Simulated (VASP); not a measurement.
# LiCl (P4/mmm) in VASP: a series of runs

The runs below take LiCl through single point, with HSE06.

Everything below comes from runs of VASP 6.6.1. Logs are shortened: lines on timing, memory, paths and dates and some standing lists are left out, and cuts for length are marked.

### Step 1. The cell of the first run

The structure is tetragonal, space group P4/mmm (No. 123). The conventional cell has a = 3.271 Å, b = 3.271 Å, c = 3.161 Å, α = 90.00°, β = 90.00°, γ = 90.00°. Within 3.7 Å of Li (site symmetry 4/mmm) lie 8 Cl at 2.80 Å and 6 Li at 3.16 to 3.27 Å. Cl (site symmetry 4/mmm) has 8 Li at 2.80 Å and 6 Cl at 3.16 to 3.27 Å within 3.7 Å.

### Step 2. Single point, HSE06 (uniaxial x strain -3.4%)

POSCAR reads:

```
LiCl
1.0
    3.1605596008      0.0000000000      0.0000000000
    0.0000000000      3.2711235777      0.0000000000
    0.0000000000      0.0000000000      3.2711235777
Li Cl
1 1
Direct
    0.0000000000      0.0000000000      0.0000000000
    0.5000000000      0.5000000000      0.5000000000
```

INCAR.step1 reads:

```
PREC = Accurate ; ENCUT = 520
EDIFF = 1E-5 ; ISMEAR = 0
SIGMA = 0.01 ; LREAL = F
LASPH = T ; NELM = 60
ALGO = Normal ; ISIF = 2
LWAVE = T ; LCHARG = F
NBANDS = 12 ; GGA = PE
```

INCAR.step2 reads:

```
PREC = Accurate ; ENCUT = 520
EDIFF = 1E-6 ; ISMEAR = 0
SIGMA = 0.01 ; LREAL = F
LASPH = T ; NELM = 60
ALGO = Normal ; ISIF = 2
LWAVE = F ; LCHARG = F
GGA = PE ; LHFCALC = T
HFSCREEN = 0.2079 ; PRECFOCK = Normal
NBANDS = 12 ; ISTART = 1
```

KPOINTS reads:

```
Automatic mesh
0
Gamma
  6 6 6
```

Potentials or basis: VASP PAW PBE potentials, release 64 (Li_sv, Cl).

Command:

```
cat potpaw_PBE.64/Li_sv/POTCAR potpaw_PBE.64/Cl/POTCAR > POTCAR
cp INCAR.step1 INCAR
mpirun -np 1 vasp_std > vasp.out
cp INCAR.step2 INCAR
mpirun -np 1 vasp_std > vasp.out
```

OUTCAR:

```text
PREC = Accurate
   ENCUT = 520
   EDIFF = 1E-6
   ISMEAR = 0
   LREAL = F
   LASPH = T
   NELM = 60
   ISIF = 2
   GGA = PE
   LHFCALC = T
   HFSCREEN = 0.2079
   PRECFOCK = Normal
   ISTART = 1

 ion  position               nearest neighbor table
   1  0.000  0.000  0.000-
   2  0.500  0.500  0.500-

  LATTYP: Found a simple tetragonal cell.
 ALAT       =     3.2711235777
 C/A-ratio  =     0.9662000000

  Lattice vectors:

 A1 = (   0.0000000000,   3.2711235777,   0.0000000000)
 A2 = (   0.0000000000,   0.0000000000,   3.2711235777)
 A3 = (   3.1605596008,   0.0000000000,   0.0000000000)

Analysis of symmetry for initial positions (statically):
=====================================================================
 Subroutine PRICEL returns:
 Original cell was already a primitive cell.

 Routine SETGRP: Setting up the symmetry group for a
 simple tetragonal supercell.

 Subroutine GETGRP returns: Found 16 space group operations
 (whereof 16 operations were pure point group operations)
 out of a pool of 16 trial point group operations.

The static configuration has the point symmetry D_4h.

Analysis of symmetry for dynamics (positions and initial velocities):
=====================================================================
 Subroutine PRICEL returns:
 Original cell was already a primitive cell.

 Routine SETGRP: Setting up the symmetry group for a
 simple tetragonal supercell.

 Subroutine GETGRP returns: Found 16 space group operations
 (whereof 16 operations were pure point group operations)
 out of a pool of 16 trial point group operations.

The dynamic configuration has the point symmetry D_4h.

 Subroutine INISYM returns: Found 16 space group operations
 (whereof 16 operations are pure point group operations),
 and found     1 'primitive' translations

----------------------------------------------------------------------------------------

                                     Primitive cell

  volume of cell :      33.8188

  direct lattice vectors                    reciprocal lattice vectors
     3.160559601  0.000000000  0.000000000     0.316399665  0.000000000  0.000000000
     0.000000000  3.271123578  0.000000000     0.000000000  0.305705357  0.000000000
     0.000000000  0.000000000  3.271123578     0.000000000  0.000000000  0.305705357

  length of vectors
     3.160559601  3.271123578  3.271123578     0.316399665  0.305705357  0.305705357

  position of ions in fractional coordinates (direct lattice)
     0.000000000  0.000000000  0.000000000
     0.500000000  0.500000000  0.500000000

  ion indices of the primitive-cell ions
   primitive index   ion index
                 1           1
                 2           2

----------------------------------------------------------------------------------------

 KPOINTS: Automatic mesh

Automatic generation of k-mesh.
 Grid dimensions read from file:
 generate k-points for:    6    6    6

 Generating k-lattice:

  Cartesian coordinates                     Fractional coordinates (reciprocal lattice)
     0.052733278  0.000000000  0.000000000     0.166666667  0.000000000  0.000000000
     0.000000000  0.050950893  0.000000000     0.000000000  0.166666667  0.000000000
     0.000000000  0.000000000  0.050950893     0.000000000  0.000000000  0.166666667

  Length of vectors
     0.052733278  0.050950893  0.050950893

  Shift w.r.t. Gamma in fractional coordinates (k-lattice)
     0.000000000  0.000000000  0.000000000

 Subroutine IBZKPT returns following result:
 ===========================================

 Found     40 irreducible k-points:

 Following reciprocal coordinates:
            Coordinates               Weight
  0.000000  0.000000  0.000000      1.000000
  0.166667  0.000000  0.000000      2.000000
  0.333333  0.000000  0.000000      2.000000
  0.500000  0.000000  0.000000      1.000000
  0.000000  0.166667  0.000000      4.000000
  0.166667  0.166667  0.000000      8.000000
[... 16 lines left out ...]
  0.333333  0.333333  0.166667     16.000000
  0.500000  0.333333  0.166667      8.000000
 [... further k-points ...]
   k-points           NKPTS =     40   k-points in BZ     NKDIM =    216   number of bands    NBANDS=     12
   number of dos      NEDOS =    301   number of ions     NIONS =      2
   total plane-waves  NPLWV =  13824
   dimension x,y,z NGX =    24 NGY =   24 NGZ =   24
   dimension x,y,z NGXF=    48 NGYF=   48 NGZF=   48
   ions per type =               1   1
   NGX,Y,Z   is equivalent  to a cutoff of  12.62, 12.20, 12.20 a.u.
   NGXF,Y,Z  is equivalent  to a cutoff of  25.25, 24.39, 24.39 a.u.
 SYSTEM =  unknown system
   PREC   = accura    normal or accurate (medium, high low for compatibility)
   ISTART =      1    job   : 0-new  1-cont  2-samecut
   ICHARG =      0    charge: 1-file 2-atom 10-const
   ISPIN  =      1    spin polarized calculation?
   LNONCOLLINEAR =      F non collinear calculations
   LSORBIT =      F    spin-orbit coupling
   LASPH  =      T    aspherical Exc in radial PAW
   ENCUT  =  520.0 eV  38.22 Ry    6.18 a.u.   5.88  6.08  6.08*2*pi/ulx,y,z
   NELM   =     60;   NELMIN=  2; NELMDL=  0     # of ELM steps
   EDIFF  = 0.1E-05   stopping-criterion for ELM
   LREAL  =      F    real-space projection
   EDIFFG = 0.1E-04   stopping-criterion for IOM
   NSW    =      0    number of steps for IOM
   IBRION =     -1    ionic relax: 0-MD 1-quasi-New 2-CG
   NFREE  =      0    steps in history (QN), initial steepest desc. (CG)
   ISIF   =      2    stress and relaxation
   ISYM   =      3    0-nonsym 1-usesym 2-fastsym
   POTIM  = 0.5000    time-step for ionic-motion
   TEBEG  =    0.0;   TEEND  =   0.0 temperature during run
   PSTRESS=    0.0 pullay stress
   NELECT =      10.0000    total number of electrons
   NUPDOWN=      -1.0000    fix difference up-down
   EMIN   =  10.00;   EMAX   =-10.00  energy-range for DOS
   EFERMI =   0.00;   METHOD = LEGACY
   ISMEAR =     0;   SIGMA  =   0.01  broadening in eV -4-tet -1-fermi 0-gaus
   EFERMI_NEDOS =   21; number of points for ismear=-14 and -15
   IALGO  =     38    algorithm
   IMIX   =      1    mixing-type and parameters
     AMIX     =   0.40;   BMIX     =  1.00
     AMIX_MAG =   1.60;   BMIX_MAG =  1.00
  volume/ion in A,a.u.               =      16.91       114.11
  Fermi-wavevector in a.u.,A,eV,Ry     =   1.090659  2.061046 16.184625  1.189536
  Thomas-Fermi vector in A             =   2.226888
   LORBIT       =      0    0 simple, 1 ext, 2 COOP (PROOUT), +10 PAW based schemes
   GGA     = PE    functional components
   LHFCALC =     T    Hartree Fock is set to
   PRECFOCK=normal    Normal, Fast or Accurate (Low or Medium for compatibility)
   ENCUT4O =  -1.0   cutoff for four orbital integrals eV
   NKREDX  =     1    reduce k-point grid by
   NKREDY  =     1    reduce k-point grid by
   NKREDZ  =     1    reduce k-point grid by
   AEXX    =    0.2500 exact exchange contribution
   HFSCREEN=    0.2079 screening length (either q_TF or 0.3 A-1)
   HFSCREENC=   0.2079 screening length for correlation (either q_TF or 0.3 A-1)
   ENCUTFOCK=  -1.0 apply spherical cutoff to Coloumb kernel
   IVDW    =     0    specifies the selected vdW correction
   LEPSILON=     F    determine dielectric tensor
   LRPA    =     F    only Hartree local field effects (RPA)
 non-spin polarized calculation
 Gauss-broadening in eV      SIGMA  =   0.01
  energy-cutoff  :      520.00
  volume of cell :       33.82
 maximum number of plane-waves:       936
 NGX is ok and might be reduce to    24

 number of electron      10.0000003 magnetization

 Free energy of the ion-electron system (eV)
  ---------------------------------------------------
  ext. energy  EPLUGINS =         0.00000000
  ---------------------------------------------------
  free energy    TOTEN  =        -7.84835774 eV

  energy without entropy =       -7.84835774  energy(sigma->0) =       -7.84835774

 E-fermi :   1.2790     XC(G=0):  -7.2832

 val. band max:        1.1753020564   @ k =   0.0000   0.5000   0.5000
 cond. band min:       6.7962120619   @ k =   0.0000   0.0000   0.0000
 fundamental gap:      5.6209100055
 Fermi energy:         1.2790497960

 k-point     1 :       0.0000    0.0000    0.0000
  band No.  band energies     occupation
      1     -47.1863      2.00000
      2     -14.7745      2.00000
      3      -0.0940      2.00000
      4      -0.0940      2.00000
      5       0.3382      2.00000
      6       6.7962      0.00000
      7      10.7469      0.00000
      8      11.1371      0.00000
      9      15.8860      0.00000
     10      15.8860      0.00000
     11      16.3519      0.00000
     12      19.5608      0.00000

 k-point     2 :       0.1667    0.0000    0.0000
  band No.  band energies     occupation
      1     -47.1853      2.00000
      2     -14.6174      2.00000
      3      -0.8918      2.00000
      4       0.0485      2.00000
      5       0.0485      2.00000
      6       7.3181      0.00000
      7      11.1158      0.00000
      8      12.0435      0.00000
      9      14.8801      0.00000
     10      14.8801      0.00000
     11      16.5118      0.00000
     12      19.7950      0.00000

 k-point     3 :       0.3333    0.0000    0.0000
  band No.  band energies     occupation
      1     -47.1834      2.00000
      2     -14.2713      2.00000
      3      -2.7393      2.00000
      4       0.3569      2.00000
      5       0.3569      2.00000
      6       7.8574      0.00000
      7      12.1186      0.00000
      8      12.5425      0.00000
      9      13.2625      0.00000
     10      13.2625      0.00000
     11      18.5792      0.00000
     12      19.1702      0.00000
[... 286 lines left out ...]
 k-point    23 :       0.3333    0.3333    0.1667
  band No.  band energies     occupation
      1     -47.1806      2.00000
      2     -13.7466      2.00000
      3      -2.1776      2.00000
      4      -2.0296      2.00000
      5      -0.2213      2.00000
      6       9.0469      0.00000
      7      10.1307      0.00000
      8      10.9990      0.00000
      9      13.8176      0.00000
     10      15.7380      0.00000
     11      17.4069      0.00000
     12      19.4387      0.00000

 k-point    24 :       0.5000    0.3333    0.1667
  band No.  band energies     occupation
      1     -47.1796      2.00000
      2     -13.5588      2.00000
      3      -2.8751      2.00000
      4      -1.8570      2.00000
      5      -0.0313      2.00000
      6       8.2223      0.00000
      7      10.3619      0.00000
      8      10.4596      0.00000
      9      14.8065      0.00000
     10      15.3535      0.00000
     11      17.1936      0.00000
     12      19.0395      0.00000

 [... further k-points ...]

------------------------ aborting loop because EDIFF is reached ----------------------------------------

  FORCE on cell =-STRESS in cart. coord.  units (eV):
  Direction    XX          YY          ZZ          XY          YZ          ZX
  --------------------------------------------------------------------------------------
  -------------------------------------------------------------------------------------
  Total        0.8624169     -0.1305544     -0.1305544      0.0000000      0.0000000     -0.0000000
  in kB       40.8573290     -6.1850637     -6.1850637      0.0000000      0.0000000     -0.0000000
  external PRESSURE =       9.4957338 kB  Pullay stress =       0.0000000 kB

 VOLUME and BASIS-vectors are now :
 -----------------------------------------------------------------------------
  energy-cutoff  :      520.00
  volume of cell :       33.82
      direct lattice vectors                 reciprocal lattice vectors
     3.160559601  0.000000000  0.000000000     0.316399665  0.000000000  0.000000000
     0.000000000  3.271123578  0.000000000     0.000000000  0.305705357  0.000000000
     0.000000000  0.000000000  3.271123578     0.000000000  0.000000000  0.305705357

 POSITION                                       TOTAL-FORCE (eV/Angst)
 -----------------------------------------------------------------------------------
      0.00000      0.00000      0.00000         0.000000      0.000000      0.000000
      1.58028      1.63556      1.63556         0.000000      0.000000      0.000000
 -----------------------------------------------------------------------------------
    total drift:                               -0.000000      0.000000     -0.000000

  FREE ENERGIE OF THE ION-ELECTRON SYSTEM (eV)
  ---------------------------------------------------
  free  energy   TOTEN  =        -7.8483577404 eV

  energy  without entropy=       -7.8483577404  energy(sigma->0) =       -7.84835774
```

It took 16 min on 1 thread of Intel Xeon Platinum 8488C (Sapphire Rapids), shared host; peak memory 0.25 GiB.

Results:

```yaml
Free_energy: -7.8484 eV
Band_gap_on_the_k_mesh: 5.62 eV (least direct gap 6.08 eV)
```

Caveat: the cell differs from its parent crystal (uniaxial x strain -3.4%); the cutoff is under 1.25 times the usual one of these potentials, so pressure, stress and relaxed cells hold a basis-set (Pulay) error; the structure was generated, so it needn't be the stable form of LiCl; the PAW data sets were made with another functional, which shifts forces and pressure a little. A k mesh can miss the band edges.

(Continued in part 2 of 2.)
